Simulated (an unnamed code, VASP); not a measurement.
YPd3: VASP beside the unnamed code

The input INCAR:

```
PREC     = Accurate       # precision mode
ENCUT    = 520            # plane-wave cutoff, eV
EDIFF    = 1E-6           # SCF threshold, eV
ISMEAR   = -1             # smearing method
SIGMA    = 0.02           # smearing width, eV
LREAL    = False          # projectors in reciprocal space
LASPH    = True           # aspherical terms in the spheres
NELM     = 100            # most SCF steps
ALGO     = Normal         # electronic algorithm
ISIF     = 2              # what is computed and relaxed
LWAVE    = False          # write WAVECAR
LCHARG   = False          # write CHGCAR
NBANDS   = 28             # bands
```

Contents of KPOINTS:

```
regular mesh
0
Gamma
  4 4 4
```

The input POSCAR:

```
YPd3
1.0
    4.0680000000      0.0000000000      0.0000000000
    0.0000000000      4.0680000000      0.0000000000
    0.0000000000      0.0000000000      4.0680000000
Y Pd
1 3
Direct
    0.9930500000      0.9899600000      0.9744700000
    0.9975000000      0.4609800000      0.4918200000
    0.5183600000      0.9645332842      0.5227500000
    0.4963100000      0.5300600000      0.0007300000
```

Input for the unnamed code:

```yaml
crystal:
  lattice:
    - [4.068, 0.0, 0.0]
    - [0.0, 4.068, 0.0]
    - [0.0, 0.0, 4.068]
  atoms:
    - { symbol: "Y", position: [0.99305, 0.98996, 0.97447] }
    - { symbol: Pd, position: [0.9975, 0.46098, 0.49182] }
    - { symbol: Pd, position: [0.51836, 0.9645332841691249, 0.52275] }
    - { symbol: Pd, position: [0.49631, 0.53006, 0.00073] }
basis:
  ecutwfc: 540.0
  xc_grid: 2
kpoints:
  mp_grid:
    grid: [4, 4, 4]
hamiltonian:
  xc: lda
scf:
  convergence:
    dr2_threshold: 1.0e-09
  occupations:
    method: fermi_dirac
    width: 0.02
output:
  forces: true
  stress: true
```

Alike in both runs: task single point; functional LDA; k mesh 4 × 4 × 4; occupations fermi-dirac, width 0.02 eV; no spin polarisation.

|  | VASP | unnamed code |
| --- | --- | --- |
| version | VASP 6.6.1 | unnamed code |
| potentials or method | VASP PAW LDA potentials, release 64 (Y_sv, Pd), cutoff 520 eV | plane waves, PAW |
| valence electrons in the cell | 41 | 65 |

|  | VASP | unnamed code | unnamed code less VASP |
| --- | --- | --- | --- |
| pressure (GPa) | -2.3 | -2.6 | -0.31 |
| traceless stress, the component that is largest in VASP (GPa) | -1.95 | -1.95 | +0.006 |
| rms of the force components (eV/Å) | 0.689 | 0.680 | -0.0085 |

LDA's correlation is that of Perdew and Zunger in VASP and of Perdew and Wang (1992) in the unnamed code. Atom by atom the forces differ by 0.009 eV/Å (rms over components). VASP's potentials hold 41 valence electrons a cell and the unnamed code's 65, so a difference there can come from the potentials and not from the codes. The unnamed code's warnings: stress scf threshold loose.

The k mesh is coarse, so the values compare programs but aren't converged.
